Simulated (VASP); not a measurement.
# NiO (Fm-3m) in VASP: further runs

The runs below take NiO through single point, with PBEsol.

Everything below comes from runs of VASP 6.6.1. Logs are shortened: lines on timing, memory, paths and dates and some standing lists are left out, and cuts for length are marked.

## (1) The cell of the first run

Symmetry: Fm-3m, No. 225, cubic system. The conventional cell has a = 4.157 Å, b = 4.157 Å, c = 4.157 Å, α = 90.00°, β = 90.00°, γ = 90.00°. Within 2.8 Å of Ni (site symmetry m-3m) lie 6 O at 2.08 Å. O (site symmetry m-3m) has 6 Ni at 2.08 Å within 2.8 Å.

## (2) Single point, PBEsol, collinear spin, ferromagnetic start (8.98 Å³/atom)

INCAR reads:

```
SYSTEM = NiO
PREC     = Accurate       ! precision mode
ENCUT    = 520            ! plane-wave cutoff, eV
EDIFF    = 1E-6           ! SCF threshold, eV
ISMEAR   = 0              ! smearing method
SIGMA    = 0.1            ! smearing width, eV
LREAL    = .FALSE.        ! projectors in reciprocal space
LASPH    = .TRUE.         ! aspherical terms in the spheres
NELM     = 150            ! most SCF steps
ALGO     = Normal         ! electronic algorithm
ISIF     = 2              ! what is computed and relaxed
LWAVE    = .FALSE.        ! write WAVECAR
LCHARG   = .FALSE.        ! write CHGCAR
ISPIN    = 2              ! spin polarisation
MAGMOM   = 1.14 0.2       ! initial moments
LORBIT   = 11             ! projections on sites
LMAXMIX  = 4              ! l up to which the mixer works
GGA      = PS             ! functional
NBANDS   = 19             ! bands
```

KPOINTS reads:

```
Automatic mesh
0
G
  18 18 18
  0 0 0
```

POSCAR reads:

```
NiO
1.0
    0.0000000000      2.0784338513      2.0784338513
    2.0784338513      0.0000000000      2.0784338513
    2.0784338513      2.0784338513      0.0000000000
Ni O
1 1
Direct
    0.0000000000      0.0000000000      0.0000000000
    0.5000000000      0.5000000000      0.5000000000
```

Potentials or basis: VASP PAW PBE potentials, release 64 (Ni, O).

On the command line:

```sh
cat potpaw_PBE.64/Ni/POTCAR potpaw_PBE.64/O/POTCAR > POTCAR
mpirun -np 1 vasp_std > vasp.out
```

OUTCAR:

```text
SYSTEM = NiO
   PREC = Accurate
   ENCUT = 520
   EDIFF = 1E-6
   ISMEAR = 0
   LREAL = .FALSE.
   LASPH = .TRUE.
   NELM = 150
   ISIF = 2
   ISPIN = 2
   LORBIT = 11
   GGA = PS

 ion  position               nearest neighbor table
   1  0.000  0.000  0.000-   2 2.08   2 2.08   2 2.08   2 2.08   2 2.08   2 2.08
   2  0.500  0.500  0.500-   1 2.08   1 2.08   1 2.08   1 2.08   1 2.08   1 2.08

  LATTYP: Found a face centered cubic cell.
 ALAT       =     4.1568677026

  Lattice vectors:

 A1 = (   0.0000000000,   2.0784338513,   2.0784338513)
 A2 = (   2.0784338513,   0.0000000000,   2.0784338513)
 A3 = (   2.0784338513,   2.0784338513,   0.0000000000)

Analysis of symmetry for initial positions (statically):
=====================================================================
 Subroutine PRICEL returns:
 Original cell was already a primitive cell.

 Routine SETGRP: Setting up the symmetry group for a
 face centered cubic supercell.

 Subroutine GETGRP returns: Found 48 space group operations
 (whereof 48 operations were pure point group operations)
 out of a pool of 48 trial point group operations.

The static configuration has the point symmetry O_h .

Analysis of symmetry for dynamics (positions and initial velocities):
=====================================================================
 Subroutine PRICEL returns:
 Original cell was already a primitive cell.

 Routine SETGRP: Setting up the symmetry group for a
 face centered cubic supercell.

 Subroutine GETGRP returns: Found 48 space group operations
 (whereof 48 operations were pure point group operations)
 out of a pool of 48 trial point group operations.

The dynamic configuration has the point symmetry O_h .

Analysis of structural, dynamic, and magnetic symmetry:
=====================================================================
 Subroutine PRICEL returns:
 Original cell was already a primitive cell.

 Routine SETGRP: Setting up the symmetry group for a
 face centered cubic supercell.

 Subroutine GETGRP returns: Found 48 space group operations
 (whereof 48 operations were pure point group operations)
 out of a pool of 48 trial point group operations.

The overall configuration has the point symmetry O_h .

 Subroutine INISYM returns: Found 48 space group operations
 (whereof 48 operations are pure point group operations),
 and found     1 'primitive' translations

----------------------------------------------------------------------------------------

                                     Primitive cell

  volume of cell :      17.9572

  direct lattice vectors                    reciprocal lattice vectors
     0.000000000  2.078433851  2.078433851    -0.240565751  0.240565751  0.240565751
     2.078433851  0.000000000  2.078433851     0.240565751 -0.240565751  0.240565751
     2.078433851  2.078433851  0.000000000     0.240565751  0.240565751 -0.240565751

  length of vectors
     2.939349341  2.939349341  2.939349341     0.416672103  0.416672103  0.416672103

  position of ions in fractional coordinates (direct lattice)
     0.000000000  0.000000000  0.000000000
     0.500000000  0.500000000  0.500000000

  ion indices of the primitive-cell ions
   primitive index   ion index
                 1           1
                 2           2

----------------------------------------------------------------------------------------

 KPOINTS: Automatic mesh

Automatic generation of k-mesh.
 Grid dimensions read from file:
 generate k-points for:   18   18   18

 Generating k-lattice:

  Cartesian coordinates                     Fractional coordinates (reciprocal lattice)
    -0.013364764  0.013364764  0.013364764     0.055555556  0.000000000  0.000000000
     0.013364764 -0.013364764  0.013364764     0.000000000  0.055555556  0.000000000
     0.013364764  0.013364764 -0.013364764     0.000000000  0.000000000  0.055555556

  Length of vectors
     0.023148450  0.023148450  0.023148450

  Shift w.r.t. Gamma in fractional coordinates (k-lattice)
     0.000000000  0.000000000  0.000000000

 Subroutine IBZKPT returns following result:
 ===========================================

 Found    195 irreducible k-points:

 Following reciprocal coordinates:
            Coordinates               Weight
  0.000000  0.000000  0.000000      1.000000
  0.055556  0.000000  0.000000      8.000000
  0.111111  0.000000  0.000000      8.000000
  0.166667  0.000000  0.000000      8.000000
  0.222222  0.000000  0.000000      8.000000
  0.277778  0.000000  0.000000      8.000000
[... 16 lines left out ...]
 -0.277778  0.055556  0.000000     24.000000
 -0.222222  0.055556  0.000000     24.000000
 [... further k-points ...]
   k-points           NKPTS =    195   k-points in BZ     NKDIM =    195   number of bands    NBANDS=     19
   number of dos      NEDOS =    301   number of ions     NIONS =      2
   total plane-waves  NPLWV =  13824
   dimension x,y,z NGX =    24 NGY =   24 NGZ =   24
   dimension x,y,z NGXF=    48 NGYF=   48 NGZF=   48
   ions per type =               1   1
   NGX,Y,Z   is equivalent  to a cutoff of  13.57, 13.57, 13.57 a.u.
   NGXF,Y,Z  is equivalent  to a cutoff of  27.15, 27.15, 27.15 a.u.
 SYSTEM =  NiO
   PREC   = accura    normal or accurate (medium, high low for compatibility)
   ISTART =      0    job   : 0-new  1-cont  2-samecut
   ICHARG =      2    charge: 1-file 2-atom 10-const
   ISPIN  =      2    spin polarized calculation?
   LNONCOLLINEAR =      F non collinear calculations
   LSORBIT =      F    spin-orbit coupling
   LASPH  =      T    aspherical Exc in radial PAW
   ENCUT  =  520.0 eV  38.22 Ry    6.18 a.u.   5.47  5.47  5.47*2*pi/ulx,y,z
   NELM   =    150;   NELMIN=  2; NELMDL= -5     # of ELM steps
   EDIFF  = 0.1E-05   stopping-criterion for ELM
   LREAL  =      F    real-space projection
   EDIFFG = 0.1E-04   stopping-criterion for IOM
   NSW    =      0    number of steps for IOM
   IBRION =     -1    ionic relax: 0-MD 1-quasi-New 2-CG
   NFREE  =      0    steps in history (QN), initial steepest desc. (CG)
   ISIF   =      2    stress and relaxation
   ISYM   =      2    0-nonsym 1-usesym 2-fastsym
   POTIM  = 0.5000    time-step for ionic-motion
   TEBEG  =    0.0;   TEEND  =   0.0 temperature during run
   PSTRESS=    0.0 pullay stress
   NELECT =      16.0000    total number of electrons
   NUPDOWN=      -1.0000    fix difference up-down
   EMIN   =  10.00;   EMAX   =-10.00  energy-range for DOS
   EFERMI =   0.00;   METHOD = LEGACY
   ISMEAR =     0;   SIGMA  =   0.10  broadening in eV -4-tet -1-fermi 0-gaus
   EFERMI_NEDOS =   21; number of points for ismear=-14 and -15
   IALGO  =     38    algorithm
   IMIX   =      4    mixing-type and parameters
     AMIX     =   0.40;   BMIX     =  1.00
     AMIX_MAG =   1.60;   BMIX_MAG =  1.00
  volume/ion in A,a.u.               =       8.98        60.59
  Fermi-wavevector in a.u.,A,eV,Ry     =   1.575319  2.976922 33.764642  2.481631
  Thomas-Fermi vector in A             =   2.676321
   LORBIT       =     11    0 simple, 1 ext, 2 COOP (PROOUT), +10 PAW based schemes
   GGA     = PS    functional components
   LHFCALC =     F    Hartree Fock is set to
   AEXX    =    0.0000 exact exchange contribution
   IVDW    =     0    specifies the selected vdW correction
   LEPSILON=     F    determine dielectric tensor
   LRPA    =     F    only Hartree local field effects (RPA)
 spin polarized calculation
 Gauss-broadening in eV      SIGMA  =   0.10
  energy-cutoff  :      520.00
  volume of cell :       17.96
 maximum number of plane-waves:       531
 NGX is ok and might be reduce to    24

 number of electron      15.9999995 magnetization       1.3313035

 Free energy of the ion-electron system (eV)
  ---------------------------------------------------
  ext. energy  EPLUGINS =         0.00000000
  ---------------------------------------------------
  free energy    TOTEN  =       -12.39010853 eV

  energy without entropy =      -12.38149122  energy(sigma->0) =      -12.38579987

 E-fermi :   7.9588     XC(G=0): -13.0255

 val. band max:        7.9577847604   @ k =  -0.2222   0.2778   0.0556
 cond. band min:       7.9631773825   @ k =  -0.2778   0.0556   0.0000
 fundamental gap:      0.0053926221
 Fermi energy:         7.9587778082

 spin component 1

 k-point     1 :       0.0000    0.0000    0.0000
  band No.  band energies     occupation
      1     -12.5914      1.00000
      2       4.7777      1.00000
      3       4.7777      1.00000
      4       4.7777      1.00000
      5       5.2357      1.00000
      6       5.2357      1.00000
[... 11 lines left out ...]
     18      33.9681      0.00000
     19      33.9682      0.00000

 k-point     2 :       0.0556    0.0000    0.0000
  band No.  band energies     occupation
      1     -12.5545      1.00000
      2       4.4256      1.00000
      3       4.4256      1.00000
      4       4.4289      1.00000
      5       5.4655      1.00000
      6       5.4655      1.00000
[... 11 lines left out ...]
     18      34.5803      0.00000
     19      34.5803      0.00000

 k-point     3 :       0.1111    0.0000    0.0000
  band No.  band energies     occupation
      1     -12.4472      1.00000
      2       3.7125      1.00000
      3       3.9358      1.00000
      4       3.9358      1.00000
      5       5.5547      1.00000
      6       5.5547      1.00000
[... 434 lines left out ...]
      1     -11.7097      1.00000
      2       0.9502      1.00000
      3       2.5040      1.00000
      4       2.6953      1.00000
      5       5.9406      1.00000
      6       5.9612      1.00000
[... 11 lines left out ...]
     18      38.6517      0.00000
     19      39.7176      0.00000

 k-point    24 :      -0.2222    0.0556    0.0000
  band No.  band energies     occupation
      1     -11.9553      1.00000
      2       1.6770      1.00000
      3       2.8019      1.00000
      4       3.0727      1.00000
      5       5.8077      1.00000
      6       5.8135      1.00000
[... 11 lines left out ...]
     18      38.3842      0.00000
     19      39.5064      0.00000

 [... further k-points ...]

 spin component 2

 k-point     1 :       0.0000    0.0000    0.0000
  band No.  band energies     occupation
      1     -12.2760      1.00000
      2       5.1484      1.00000
      3       5.1484      1.00000
      4       5.1484      1.00000
      5       6.1938      1.00000
      6       6.1938      1.00000
[... 11 lines left out ...]
     18      34.4130      0.00000
     19      34.4131      0.00000

 k-point     2 :       0.0556    0.0000    0.0000
  band No.  band energies     occupation
      1     -12.2384      1.00000
      2       4.8138      1.00000
      3       4.9797      1.00000
      4       4.9797      1.00000
      5       6.2421      1.00000
      6       6.2422      1.00000
[... 11 lines left out ...]
     18      35.0193      0.00000
     19      35.0193      0.00000

 k-point     3 :       0.1111    0.0000    0.0000
  band No.  band energies     occupation
      1     -12.1290      1.00000
      2       4.0878      1.00000
      3       4.6121      1.00000
      4       4.6122      1.00000
      5       6.3388      1.00000
      6       6.3388      1.00000
[... 434 lines left out ...]
      1     -11.3752      1.00000
      2       1.2754      1.00000
      3       3.2918      1.00000
      4       3.3838      1.00000
      5       6.7142      1.00000
      6       6.8448      1.00000
[... 11 lines left out ...]
     18      38.9849      0.00000
     19      40.1117      0.00000

 k-point    24 :      -0.2222    0.0556    0.0000
  band No.  band energies     occupation
      1     -11.6266      1.00000
      2       2.0298      1.00000
      3       3.5932      1.00000
      4       3.7241      1.00000
      5       6.5618      1.00000
      6       6.7217      1.00000
[... 11 lines left out ...]
     18      38.7784      0.00000
     19      39.9479      0.00000

 [... further k-points ...]
[... 5 lines left out ...]
  --------------------------------------------------------------------------------------
  -------------------------------------------------------------------------------------
  Total       -0.6361576     -0.6361576     -0.6361576     -0.0000000      0.0000000      0.0000000
  in kB      -56.7592552    -56.7592552    -56.7592552     -0.0000000      0.0000000      0.0000000
  external PRESSURE =     -56.7592552 kB  Pullay stress =       0.0000000 kB

 VOLUME and BASIS-vectors are now :
 -----------------------------------------------------------------------------
  energy-cutoff  :      520.00
  volume of cell :       17.96
      direct lattice vectors                 reciprocal lattice vectors
     0.000000000  2.078433851  2.078433851    -0.240565751  0.240565751  0.240565751
     2.078433851  0.000000000  2.078433851     0.240565751 -0.240565751  0.240565751
     2.078433851  2.078433851  0.000000000     0.240565751  0.240565751 -0.240565751

 POSITION                                       TOTAL-FORCE (eV/Angst)
 -----------------------------------------------------------------------------------
      0.00000      0.00000      0.00000        -0.000000      0.000000      0.000000
      2.07843      2.07843      2.07843         0.000000     -0.000000     -0.000000
 -----------------------------------------------------------------------------------
    total drift:                                0.000000     -0.000000     -0.000000

  FREE ENERGIE OF THE ION-ELECTRON SYSTEM (eV)
  ---------------------------------------------------
  free  energy   TOTEN  =       -12.3901085260 eV

  energy  without entropy=      -12.3814912153  energy(sigma->0) =      -12.38579987

 total charge

# of ion       s       p       d       tot
------------------------------------------
    1        0.338   0.415   8.301   9.055
    2        1.557   3.381   0.000   4.938
--------------------------------------------------
tot          1.895   3.797   8.301  13.993

 magnetization (x)

# of ion       s       p       d       tot
------------------------------------------
    1        0.010   0.014   1.087   1.111
    2        0.024   0.164   0.000   0.188
--------------------------------------------------
tot          0.034   0.178   1.087   1.299
```

It took 100 s on 1 thread of Intel Xeon 8481C, shared host; peak memory 0.23 GiB.

What came out:

| Quantity | Value |
| --- | --- |
| Free energy | -12.3901 eV |
| Pressure | -5.7 GPa |
| Net moment | 1.33 μB per cell |
| Site moments | Ni +1.11; O +0.19 μB |
| Valence electrons inside the program's atomic spheres | Ni 9.05; O 4.94 |

Caveat: the cell stands under tension; the PAW data sets were made with another functional, which shifts forces and pressure a little; a cell with one magnetic atom can't hold antiferromagnetic order, which such compounds often take; semilocal functionals often make such compounds metallic where correlation or magnetic order opens a gap, which also shifts bond lengths. With open d or f shells a metallic result of PBEsol can be an artefact of self-interaction; +U or a hybrid may open a gap.

## (3) Single point, PBEsol, collinear spin, ferromagnetic start

This run uses another cell than the first one, of 9.08 Å³/atom.

INCAR reads:

```
SYSTEM = NiO
ALGO = Normal ; EDIFF = 1E-6
ENCUT = 520 ; GGA = PS
ISIF = 2 ; ISMEAR = 0
ISPIN = 2 ; LASPH = .True.
LCHARG = .False. ; LMAXMIX = 4
LORBIT = 11 ; LREAL = .False.
LWAVE = .False. ; MAGMOM = 1.14 0.2
NBANDS = 19 ; NELM = 150
PREC = Accurate ; SIGMA = 0.1
```

KPOINTS reads:

```
k-points
0
Gamma
  18 18 18
  0 0 0
```

POSCAR reads:

```
NiO
1.0
    0.0000000000      2.0859016414      2.0859016414
    2.0859016414      0.0000000000      2.0859016414
    2.0859016414      2.0859016414      0.0000000000
Ni O
1 1
Direct
    0.0000000000      0.0000000000      0.0000000000
    0.5000000000      0.5000000000      0.5000000000
```

Potentials or basis: VASP PAW PBE potentials, release 64 (Ni, O).

On the command line:

```sh
cat potpaw_PBE.64/Ni/POTCAR potpaw_PBE.64/O/POTCAR > POTCAR
mpirun -np 1 vasp_std > vasp.out
```

Run time: 1.7 min. Hardware: 1 thread of Intel Xeon 8481C, shared host; peak memory 0.23 GiB.

Results (log left out):

| Quantity | Value |
| --- | --- |
| Free energy | -12.3824 eV |
| Pressure | -7.4 GPa |
| Net moment | 1.39 μB per cell |
| Site moments | Ni +1.16; O +0.20 μB |
| Valence electrons inside the program's atomic spheres | Ni 9.03; O 4.93 |

Levels at points of the mesh, in eV from the Fermi level:
Spin up:
```
           k point  band 7  band 8  band 9  band 10  band 11  band 12
(0.00, 0.00, 0.00)   -2.45   -2.45   -2.45     1.46    17.62    18.82
(0.50, 0.00, 0.00)   -1.22    0.50    0.50     5.44     9.89    13.91
(0.50, 0.50, 0.00)   -1.83   -1.40   -1.40     6.09    10.42    12.13
```
Spin down:
```csv
k point,band 5,band 6,band 7,band 8,band 9,band 10
"(0.00, 0.00, 0.00)",-1.73,-1.73,-1.73,-0.89,-0.88,1.74
"(0.50, 0.00, 0.00)",-0.83,-0.83,-0.47,1.96,1.96,5.59
"(0.50, 0.50, 0.00)",-2.76,-0.60,-0.60,-0.46,0.09,6.46
```

Caveat: the cell stands under tension; the PAW data sets were made with another functional, which shifts forces and pressure a little; a cell with one magnetic atom can't hold antiferromagnetic order, which such compounds often take; semilocal functionals often make such compounds metallic where correlation or magnetic order opens a gap, which also shifts bond lengths. With open d or f shells a metallic result of PBEsol can be an artefact of self-interaction; +U or a hybrid may open a gap.
